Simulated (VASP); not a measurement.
# Be2H (P6/mmm) in VASP: notebook

Runs on Be2H. Level: PBE. Tasks: single point, relaxation of cell and atoms.

Everything below comes from runs of VASP 6.6.1. Logs are shortened: lines on timing, memory, paths and dates and some standing lists are left out, and cuts for length are marked.

**1. The cell of the first run**

Symmetry: P6/mmm, No. 191, hexagonal system. The conventional cell has a = 4.267 Å, b = 4.267 Å, c = 8.047 Å, α = 90.00°, β = 90.00°, γ = 120.00°. Within 2.8 Å of Be (site symmetry mmm) lie 6 Be at 2.13 Å. Be (site symmetry 6/mmm) has 6 Be at 2.13 Å within 2.8 Å. Within 1.0 Å of H (site symmetry 6mm) lie 1 H at 0.75 Å.

The cell was generated, and may not be a known phase.

**2. Single point, PBE**

INCAR

```
SYSTEM = Be2H
ALGO = Normal ; EDIFF = 1E-6
ENCUT = 520 ; GGA = PE
ISIF = 2 ; ISMEAR = 0
LASPH = .True. ; LCHARG = .True.
LELF = .True. ; LREAL = .False.
LVHAR = .True. ; LWAVE = .False.
NBANDS = 14 ; NELM = 60
PREC = Accurate ; SIGMA = 0.1
```

KPOINTS

```
k-points
0
Gamma
  12 12 6
  0 0 0
```

POSCAR

```
Be2H
1.0
    4.2665812837      0.0000000000      0.0000000000
   -2.1332906418      3.6949677790      0.0000000000
    0.0000000000      0.0000000000      8.0466584039
Be H
4 2
Direct
    0.5000000000      0.0000000000      0.0000000000
    0.0000000000      0.5000000000      0.0000000000
    0.5000000000      0.5000000000      0.0000000000
    0.0000000000      0.0000000000      0.0000000000
    0.0000000000      0.0000000000      0.4533353133
    0.0000000000      0.0000000000      0.5466646867
```

Potentials or basis: VASP PAW PBE potentials, release 64 (Be, H).

Run with:

```
$ cat potpaw_PBE.64/Be/POTCAR potpaw_PBE.64/H/POTCAR > POTCAR
$ mpirun -np 1 vasp_std > vasp.out
```

OUTCAR:

```text
SYSTEM = Be2H
   EDIFF = 1E-6
   ENCUT = 520
   GGA = PE
   ISIF = 2
   ISMEAR = 0
   LASPH = .True.
   LREAL = .False.
   NELM = 60
   PREC = Accurate

 ion  position               nearest neighbor table
   1  0.500  0.000  0.000-   3 2.13   3 2.13   4 2.13   4 2.13   2 2.13   2 2.13
   2  0.000  0.500  0.000-   4 2.13   4 2.13   3 2.13   3 2.13   1 2.13   1 2.13
   3  0.500  0.500  0.000-   1 2.13   1 2.13   2 2.13   2 2.13   4 2.13   4 2.13
   4  0.000  0.000  0.000-   2 2.13   2 2.13   1 2.13   1 2.13   3 2.13   3 2.13
   5  0.000  0.000  0.453-   6 0.75
   6  0.000  0.000  0.547-   5 0.75

  LATTYP: Found a hexagonal cell.
 ALAT       =     4.2665812837
 C/A-ratio  =     1.8859733048

  Lattice vectors:

 A1 = (   4.2665812837,   0.0000000000,   0.0000000000)
 A2 = (  -2.1332906418,   3.6949677790,   0.0000000000)
 A3 = (   0.0000000000,   0.0000000000,   8.0466584039)

Analysis of symmetry for initial positions (statically):
=====================================================================
 Subroutine PRICEL returns:
 Original cell was already a primitive cell.

 Routine SETGRP: Setting up the symmetry group for a
 hexagonal supercell.

 Subroutine GETGRP returns: Found 24 space group operations
 (whereof 24 operations were pure point group operations)
 out of a pool of 24 trial point group operations.

The static configuration has the point symmetry D_6h.

Analysis of symmetry for dynamics (positions and initial velocities):
=====================================================================
 Subroutine PRICEL returns:
 Original cell was already a primitive cell.

 Routine SETGRP: Setting up the symmetry group for a
 hexagonal supercell.

 Subroutine GETGRP returns: Found 24 space group operations
 (whereof 24 operations were pure point group operations)
 out of a pool of 24 trial point group operations.

The dynamic configuration has the point symmetry D_6h.

 Subroutine INISYM returns: Found 24 space group operations
 (whereof 24 operations are pure point group operations),
 and found     1 'primitive' translations

----------------------------------------------------------------------------------------

                                     Primitive cell

  volume of cell :     126.8546

  direct lattice vectors                    reciprocal lattice vectors
     4.266581284  0.000000000  0.000000000     0.234379690  0.135319177  0.000000000
    -2.133290642  3.694967779  0.000000000     0.000000000  0.270638355  0.000000000
     0.000000000  0.000000000  8.046658404     0.000000000  0.000000000  0.124275190

  length of vectors
     4.266581284  4.266581284  8.046658404     0.270638355  0.270638355  0.124275190

  position of ions in fractional coordinates (direct lattice)
     0.500000000  0.000000000  0.000000000
     0.000000000  0.500000000  0.000000000
     0.500000000  0.500000000  0.000000000
     0.000000000  0.000000000  0.000000000
     0.000000000  0.000000000  0.453335313
     0.000000000  0.000000000  0.546664687

  ion indices of the primitive-cell ions
   primitive index   ion index
                 1           1
                 2           2
                 3           3
                 4           4
                 5           5
                 6           6

----------------------------------------------------------------------------------------

 KPOINTS: k-points

Automatic generation of k-mesh.
 Grid dimensions read from file:
 generate k-points for:   12   12    6

 Generating k-lattice:

  Cartesian coordinates                     Fractional coordinates (reciprocal lattice)
     0.019531641  0.011276598  0.000000000     0.083333333  0.000000000  0.000000000
     0.000000000  0.022553196  0.000000000     0.000000000  0.083333333  0.000000000
     0.000000000  0.000000000  0.020712532     0.000000000  0.000000000  0.166666667

  Length of vectors
     0.022553196  0.022553196  0.020712532

  Shift w.r.t. Gamma in fractional coordinates (k-lattice)
     0.000000000  0.000000000  0.000000000

 Subroutine IBZKPT returns following result:
 ===========================================

 Found     76 irreducible k-points:

 Following reciprocal coordinates:
            Coordinates               Weight
  0.000000  0.000000  0.000000      1.000000
  0.083333  0.000000  0.000000      6.000000
  0.166667  0.000000  0.000000      6.000000
  0.250000  0.000000  0.000000      6.000000
  0.333333  0.000000  0.000000      6.000000
  0.416667  0.000000  0.000000      6.000000
[... 16 lines left out ...]
  0.250000  0.000000  0.166667     12.000000
  0.333333  0.000000  0.166667     12.000000
 [... further k-points ...]
   k-points           NKPTS =     76   k-points in BZ     NKDIM =     76   number of bands    NBANDS=     14
   number of dos      NEDOS =    301   number of ions     NIONS =      6
   total plane-waves  NPLWV =  61440
   dimension x,y,z NGX =    32 NGY =   32 NGZ =   60
   dimension x,y,z NGXF=    64 NGYF=   64 NGZF=  120
   ions per type =               4   2
   NGX,Y,Z   is equivalent  to a cutoff of  12.47, 12.47, 12.40 a.u.
   NGXF,Y,Z  is equivalent  to a cutoff of  24.94, 24.94, 24.79 a.u.
 SYSTEM =  Be2H
   PREC   = accura    normal or accurate (medium, high low for compatibility)
   ISTART =      0    job   : 0-new  1-cont  2-samecut
   ICHARG =      2    charge: 1-file 2-atom 10-const
   ISPIN  =      1    spin polarized calculation?
   LNONCOLLINEAR =      F non collinear calculations
   LSORBIT =      F    spin-orbit coupling
   LASPH  =      T    aspherical Exc in radial PAW
   ENCUT  =  520.0 eV  38.22 Ry    6.18 a.u.   7.93  7.93 14.96*2*pi/ulx,y,z
   NELM   =     60;   NELMIN=  2; NELMDL= -5     # of ELM steps
   EDIFF  = 0.1E-05   stopping-criterion for ELM
   LREAL  =      F    real-space projection
   EDIFFG = 0.1E-04   stopping-criterion for IOM
   NSW    =      0    number of steps for IOM
   IBRION =     -1    ionic relax: 0-MD 1-quasi-New 2-CG
   NFREE  =      0    steps in history (QN), initial steepest desc. (CG)
   ISIF   =      2    stress and relaxation
   ISYM   =      2    0-nonsym 1-usesym 2-fastsym
   POTIM  = 0.5000    time-step for ionic-motion
   TEBEG  =    0.0;   TEEND  =   0.0 temperature during run
   PSTRESS=    0.0 pullay stress
   NELECT =      10.0000    total number of electrons
   NUPDOWN=      -1.0000    fix difference up-down
   EMIN   =  10.00;   EMAX   =-10.00  energy-range for DOS
   EFERMI =   0.00;   METHOD = LEGACY
   ISMEAR =     0;   SIGMA  =   0.10  broadening in eV -4-tet -1-fermi 0-gaus
   EFERMI_NEDOS =   21; number of points for ismear=-14 and -15
   IALGO  =     38    algorithm
   IMIX   =      4    mixing-type and parameters
     AMIX     =   0.40;   BMIX     =  1.00
     AMIX_MAG =   1.60;   BMIX_MAG =  1.00
  volume/ion in A,a.u.               =      21.14       142.68
  Fermi-wavevector in a.u.,A,eV,Ry     =   0.701950  1.326493  6.704047  0.492734
  Thomas-Fermi vector in A             =   1.786516
   LORBIT       =      0    0 simple, 1 ext, 2 COOP (PROOUT), +10 PAW based schemes
   GGA     = PE    functional components
   LHFCALC =     F    Hartree Fock is set to
   AEXX    =    0.0000 exact exchange contribution
   IVDW    =     0    specifies the selected vdW correction
   LEPSILON=     F    determine dielectric tensor
   LRPA    =     F    only Hartree local field effects (RPA)
 non-spin polarized calculation
 Gauss-broadening in eV      SIGMA  =   0.10
  energy-cutoff  :      520.00
  volume of cell :      126.85
 maximum number of plane-waves:      3447
 NGX is ok and might be reduce to    32

 number of electron      10.0000001 magnetization

 Free energy of the ion-electron system (eV)
  ---------------------------------------------------
  ext. energy  EPLUGINS =         0.00000000
  ---------------------------------------------------
  free energy    TOTEN  =       -18.67959641 eV

  energy without entropy =      -18.66972747  energy(sigma->0) =      -18.67466194

 E-fermi :  -1.7592     XC(G=0):  -5.5526

 val. band max:       -1.7864604988   @ k =   0.4167   0.0833   0.0000
 cond. band min:      -1.6814103387   @ k =   0.1667   0.1667   0.0000
 fundamental gap:      0.1050501602
 Fermi energy:        -1.7591520136

 k-point     1 :       0.0000    0.0000    0.0000
  band No.  band energies     occupation
      1      -8.1666      2.00000
      2      -7.3035      2.00000
      3      -3.0737      2.00000
      4      -2.5729      2.00000
      5      -2.5729      2.00000
      6      -2.5707      2.00000
      7       3.0990      0.00000
      8       3.7470      0.00000
      9       3.7470      0.00000
     10       3.7479      0.00000
     11       3.7975      0.00000
     12       6.2709      0.00000
     13       6.3074      0.00000
     14       6.3074      0.00000

 k-point     2 :       0.0833    0.0000    0.0000
  band No.  band energies     occupation
      1      -8.1147      2.00000
      2      -7.2922      2.00000
      3      -2.9989      2.00000
      4      -2.8075      2.00000
      5      -2.5793      2.00000
      6      -2.5778      2.00000
      7       3.1169      0.00000
      8       3.8217      0.00000
      9       3.8222      0.00000
     10       3.8463      0.00000
     11       4.0777      0.00000
     12       5.5633      0.00000
     13       6.1208      0.00000
     14       6.1357      0.00000

 k-point     3 :       0.1667    0.0000    0.0000
  band No.  band energies     occupation
      1      -7.9602      2.00000
      2      -7.2601      2.00000
      3      -3.3930      2.00000
      4      -2.7746      2.00000
      5      -2.5963      2.00000
      6      -2.5948      2.00000
      7       3.1669      0.00000
      8       3.8903      0.00000
      9       4.0394      0.00000
     10       4.0400      0.00000
     11       4.3747      0.00000
     12       4.9234      0.00000
     13       5.7682      0.00000
     14       5.7749      0.00000

 k-point     4 :       0.2500    0.0000    0.0000
  band No.  band energies     occupation
      1      -7.7087      2.00000
      2      -7.2094      2.00000
      3      -4.1298      2.00000
      4      -2.6191      2.00000
      5      -2.6175      2.00000
      6      -2.4012      2.00000
      7       2.8640      0.00000
      8       3.2413      0.00000
      9       4.3251      0.00000
     10       4.3791      0.00000
     11       4.3799      0.00000
     12       5.3926      0.00000
     13       5.4430      0.00000
     14       5.8772      0.00000

 k-point     5 :       0.3333    0.0000    0.0000
  band No.  band energies     occupation
      1      -7.3978      2.00000
      2      -7.1148      2.00000
      3      -4.8899      2.00000
      4      -2.6414      2.00000
      5      -2.6397      2.00000
      6      -1.8794      1.91096
      7       1.6570      0.00000
      8       3.3283      0.00000
      9       4.5455      0.00000
     10       4.7941      0.00000
     11       4.7948      0.00000
[... 276 lines left out ...]
 k-point    22 :       0.1667    0.0000    0.1667
  band No.  band energies     occupation
      1      -7.9519      2.00000
      2      -7.2735      2.00000
      3      -3.3931      2.00000
      4      -2.7514      2.00000
      5      -2.5962      2.00000
      6      -2.5948      2.00000
      7       2.9733      0.00000
      8       3.9634      0.00000
      9       4.0405      0.00000
     10       4.1583      0.00000
     11       4.2857      0.00000
     12       4.9460      0.00000
     13       5.7370      0.00000
     14       5.7552      0.00000

 k-point    23 :       0.2500    0.0000    0.1667
  band No.  band energies     occupation
      1      -7.6981      2.00000
      2      -7.2241      2.00000
      3      -4.1301      2.00000
      4      -2.6190      2.00000
      5      -2.6177      2.00000
      6      -2.3806      2.00000
      7       2.8042      0.00000
      8       3.2550      0.00000
      9       4.2033      0.00000
     10       4.3803      0.00000
     11       4.4245      0.00000
     12       5.3765      0.00000
     13       5.3843      0.00000
     14       5.9789      0.00000

 k-point    24 :       0.3333    0.0000    0.1667
  band No.  band energies     occupation
      1      -7.3813      2.00000
      2      -7.1342      2.00000
      3      -4.8906      2.00000
      4      -2.6413      2.00000
      5      -2.6400      2.00000
      6      -1.8622      1.85490
      7       1.6523      0.00000
      8       3.3720      0.00000
      9       4.3655      0.00000
     10       4.7954      0.00000
     11       4.8028      0.00000
     12       5.0770      0.00000
     13       5.1342      0.00000
     14       6.3752      0.00000

 [... further k-points ...]

------------------------ aborting loop because EDIFF is reached ----------------------------------------

  FORCE on cell =-STRESS in cart. coord.  units (eV):
  Direction    XX          YY          ZZ          XY          YZ          ZX
  --------------------------------------------------------------------------------------
  -------------------------------------------------------------------------------------
  Total        0.0119877      0.0119877     -0.0287011      0.0000000      0.0000000      0.0000000
  in kB        0.1514054      0.1514054     -0.3624955      0.0000000      0.0000000      0.0000000
  external PRESSURE =      -0.0198949 kB  Pullay stress =       0.0000000 kB

 VOLUME and BASIS-vectors are now :
 -----------------------------------------------------------------------------
  energy-cutoff  :      520.00
  volume of cell :      126.85
      direct lattice vectors                 reciprocal lattice vectors
     4.266581284  0.000000000  0.000000000     0.234379690  0.135319177  0.000000000
    -2.133290642  3.694967779  0.000000000     0.000000000  0.270638355  0.000000000
     0.000000000  0.000000000  8.046658404     0.000000000  0.000000000  0.124275190

 POSITION                                       TOTAL-FORCE (eV/Angst)
 -----------------------------------------------------------------------------------
      2.13329      0.00000      0.00000         0.000000      0.000000      0.000000
     -1.06665      1.84748      0.00000         0.000000      0.000000      0.000000
      1.06665      1.84748      0.00000         0.000000      0.000000      0.000000
      0.00000      0.00000      0.00000         0.000000      0.000000      0.000000
      0.00000      0.00000      3.64783        -0.000000      0.000000      0.004390
      0.00000      0.00000      4.39882         0.000000     -0.000000     -0.004390
 -----------------------------------------------------------------------------------
    total drift:                               -0.000000     -0.000000     -0.000000

  FREE ENERGIE OF THE ION-ELECTRON SYSTEM (eV)
  ---------------------------------------------------
  free  energy   TOTEN  =       -18.6795964108 eV

  energy  without entropy=      -18.6697274671  energy(sigma->0) =      -18.67466194
```

Wall time 2.4 min (1 thread of Intel Xeon 8259CL, shared host); peak memory 0.26 GiB.

Results:

```yaml
Free_energy: -18.6796 eV
Pressure: 0.0 GPa
Largest_force: 0.004 eV/Å
Band_gap_on_the_k_mesh: zero (bands 5 and 6 overlap by 3.09 eV)
```

Forces in eV/Å, atoms in the order of the input:
```
Be   0.000  0.000  0.000
Be   0.000  0.000  0.000
Be   0.000  0.000  0.000
Be   0.000  0.000  0.000
H    0.000  0.000  0.004
H    0.000  0.000 -0.004
```

**3. Relaxation of cell and atoms, PBE**

This run uses another cell than the first one, of 19.00 Å³/atom.

INCAR

```
SYSTEM = Be2H
PREC     = Accurate       ! precision mode
ENCUT    = 600            ! plane-wave cutoff, eV
EDIFF    = 1E-6           ! SCF threshold, eV
ISMEAR   = 0              ! smearing method
SIGMA    = 0.1            ! smearing width, eV
LREAL    = .False.        ! projectors in reciprocal space
LASPH    = .True.         ! aspherical terms in the spheres
NELM     = 60             ! most SCF steps
ALGO     = Normal         ! electronic algorithm
ISIF     = 3              ! what is computed and relaxed
LWAVE    = .False.        ! write WAVECAR
LCHARG   = .False.        ! write CHGCAR
GGA      = PE             ! functional
IBRION   = 2              ! ionic algorithm
NSW      = 100            ! ionic steps
EDIFFG   = -0.01          ! ionic threshold
```

KPOINTS

```
Automatic mesh
0
Gamma
  12 12 6
  0 0 0
```

POSCAR

```
Be2H
1.0
    4.2493092302      0.0000000000      0.0000000000
   -2.1246546151      3.6800097419      0.0000000000
    0.0000000000      0.0000000000      7.2912739436
Be H
4 2
Direct
    0.5000000000      0.0000000000      0.0000000000
    0.0000000000      0.5000000000      0.0000000000
    0.5000000000      0.5000000000      0.0000000000
    0.0000000000      0.0000000000      0.0000000000
    0.0000000000      0.0000000000      0.4484354544
    0.0000000000      0.0000000000      0.5515645456
```

Potentials or basis: VASP PAW PBE potentials, release 64 (Be, H).

Run with:

```
$ cat potpaw_PBE.64/Be/POTCAR potpaw_PBE.64/H/POTCAR > POTCAR
$ mpirun -np 1 vasp_std > vasp.out
```

Wall time 15 min (1 thread of Intel Xeon 8259CL, shared host); peak memory 0.3 GiB.

Results (log left out):

* Free energy: -18.6794 eV
* Relaxed volume: 20.79 Å³/atom
* Relaxed cell: a = 4.269 Å, b = 4.269 Å, c = 7.903 Å, α = 90.00°, β = 90.00°, γ = 120.00°
* Space group after relaxing (to 0.1 Å): P6/mmm (No. 191)
* Energy gained by relaxing: 1.0 meV/atom
* Ionic steps: 17
* Pressure after relaxing: 0.0 GPa
* Largest force after relaxing: 0.006 eV/Å
* Band gap on the k mesh: zero (bands 5 and 6 overlap by 3.09 eV)

Forces in eV/Å, atoms in the order of the input:
```
Be   0.000  0.000  0.000
Be   0.000  0.000  0.000
Be   0.000  0.000  0.000
Be   0.000  0.000  0.000
H    0.000  0.000 -0.006
H    0.000  0.000  0.006
```

The path:
```csv
step,energy change (eV),largest force (eV/Å),pressure (GPa),volume (Å³)
1,0.0000,0.0157,0.43,114.02
2,-0.0018,0.0173,0.16,114.85
3,-0.0019,0.0309,0.05,115.21
4,-0.0019,0.0303,0.05,115.18
5,-0.0019,0.1025,-0.01,115.37
6,-0.0020,0.0284,0.02,115.26
7,-0.0021,0.0262,0.03,115.41
8,-0.0025,0.0198,0.02,115.83
9,-0.0031,0.0046,0.02,116.69
10,-0.0042,0.0328,0.02,118.40
11,-0.0052,0.1344,0.04,121.82
12,-0.0052,0.1825,0.04,123.25
13,-0.0053,0.1746,0.04,123.31
14,-0.0054,0.1513,0.04,123.50
15,-0.0056,0.1045,0.02,123.89
16,-0.0058,0.0133,-0.01,124.66
17,-0.0058,0.0064,-0.01,124.72
```

Final structure:
```yaml
crystal:
  lattice:
    - [4.26876, 0.00000, 0.00000]
    - [-2.13438, 3.69685, 0.00000]
    - [0.00000, 0.00000, 7.90298]
  atoms:
    - { symbol: Be, position: [0.50000, 0.00000, 0.00000] }
    - { symbol: Be, position: [0.00000, 0.50000, 0.00000] }
    - { symbol: Be, position: [0.50000, 0.50000, 0.00000] }
    - { symbol: Be, position: [0.00000, 0.00000, 0.00000] }
    - { symbol: H, position: [0.00000, 0.00000, 0.45250] }
    - { symbol: H, position: [0.00000, 0.00000, 0.54750] }
```

Levels at points of the mesh, in eV from the Fermi level:
| k point | band 1 | band 2 | band 3 | band 4 | band 5 | band 6 | band 7 | band 8 | band 9 |
| --- | --- | --- | --- | --- | --- | --- | --- | --- | --- |
| (0.00, 0.00, 0.00) | -6.41 | -5.54 | -1.31 | -0.81 | -0.81 | -0.81 | 4.92 | 5.50 | 5.50 |
| (0.50, 0.00, 0.00) | -5.45 | -4.50 | -4.47 | -0.90 | -0.90 | 1.31 | 1.42 | 5.20 | 6.36 |
| (0.00, 0.00, 0.50) | -6.38 | -5.61 | -1.19 | -0.81 | -0.81 | -0.81 | 4.14 | 5.49 | 5.50 |
| (0.50, 0.00, 0.50) | -5.43 | -4.51 | -4.50 | -0.90 | -0.90 | 1.35 | 1.46 | 5.75 | 5.98 |

(Part 1 of 2 ends here.)

The gap in the log of VASP goes by the Fermi energy; the results here count the filled bands.